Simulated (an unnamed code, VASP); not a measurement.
# Two plane-wave programs on TeAs2

File INCAR:

```
SYSTEM = TeAs2
  PREC = Accurate
  ENCUT = 520
  EDIFF = 1E-6
  ISMEAR = 0
  SIGMA = 0.1
  LREAL = .FALSE.
  LASPH = .TRUE.
  NELM = 60
  ALGO = Normal
  ISIF = 2
  LWAVE = .FALSE.
  LCHARG = .FALSE.
  GGA = PE
  NBANDS = 25
```

KPOINTS

```
regular mesh
0
G
  4 4 4
  0 0 0
```

The input POSCAR:

```
TeAs2
1.0
   -3.5384250182      3.6113235512      2.9204786852
    3.6029591789     -3.6337322061      3.0256330610
    3.4839869243      3.5792941122     -2.9475811904
Te As
2 4
Direct
    0.7534941941      0.2489875637      0.5005901135
   -0.0037434029      0.0087942455      0.0005062483
    0.3766980008      0.6212238959      0.2529450446
    0.3567793491      0.1190369637      0.7438269195
    0.3730038209      0.6273384098      0.7633821795
    0.8700221555      0.6288698902      0.2490186865
```

Input for the unnamed code:

```yaml
crystal:
  lattice:
    - [-3.5384250182, 3.6113235512, 2.9204786852]
    - [3.6029591789, -3.6337322061, 3.025633061]
    - [3.4839869243, 3.5792941122, -2.9475811904]
  atoms:
    - { symbol: Te, position: [0.7534941941, 0.2489875637, 0.5005901135] }
    - { symbol: Te, position: [-0.0037434029, 0.0087942455, 0.0005062483] }
    - { symbol: As, position: [0.3766980008, 0.6212238959, 0.2529450446] }
    - { symbol: As, position: [0.3567793491, 0.1190369637, 0.7438269195] }
    - { symbol: As, position: [0.3730038209, 0.6273384098, 0.7633821795] }
    - { symbol: As, position: [0.8700221555, 0.6288698902, 0.2490186865] }
basis:
  ecutwfc: 420
kpoints:
  mp_grid: { grid: [4, 4, 4] }
hamiltonian:
  xc: pbe
scf:
  occupations: { method: gaussian, width: 0.1 }
output:
  forces: true
  stress: true
  eigenvalues: true
```

Change from the starting cell: kmesh displaced: [4, 4, 4] Gamma-centred.

Alike in both runs: task single point; functional PBE; k mesh 4 × 4 × 4; occupations gaussian, width 0.1 eV; no spin polarisation.

|  | VASP | unnamed code |
| --- | --- | --- |
| version | VASP 6.6.1 | unnamed code |
| potentials or method | VASP PAW PBE potentials, release 64 (Te, As), cutoff 520 eV | scalar-relativistic, plane waves, PAW |
| valence electrons in the cell | 32 | 92 |

```csv
,VASP,unnamed code,unnamed code less VASP
gap on the k mesh at the Fermi level (eV),none,none,-
pressure (GPa),-2.3,-2.3,-0.02
"traceless stress, the component that is largest in VASP (GPa)",-1.33,-1.34,-0.013
rms of the force components (eV/Å),0.221,0.222,+0.0010
```

Atom by atom the forces differ by 0.003 eV/Å (rms over components). A gap of «none» marks a metal or a gap that the smearing closes. VASP's potentials hold 32 valence electrons a cell and the unnamed code's 92, so a difference there can come from the potentials and not from the codes.

Spin-orbit coupling is off throughout.

How long it took:

|  | unnamed code | VASP |
| --- | --- | --- |
| wall time | 22 s | not given |
| run on | 1 thread | 1 core |
| processor | Intel Xeon at 2.7 GHz | Intel Xeon Platinum 8559C (Emerald Rapids) |
| launch command | `dft run input.yaml --threads 1 --pin off --max-ram 2560MiB --backend cpu --events-out ev --progress --plain --runs-dir out` | `mpirun -np 1 vasp_std > vasp.out` |

Each run was timed once on a host shared with other jobs, which can slow it. A run may also have computed things that aren't shown. The unnamed code was a development build. These times show the scale of the cost.
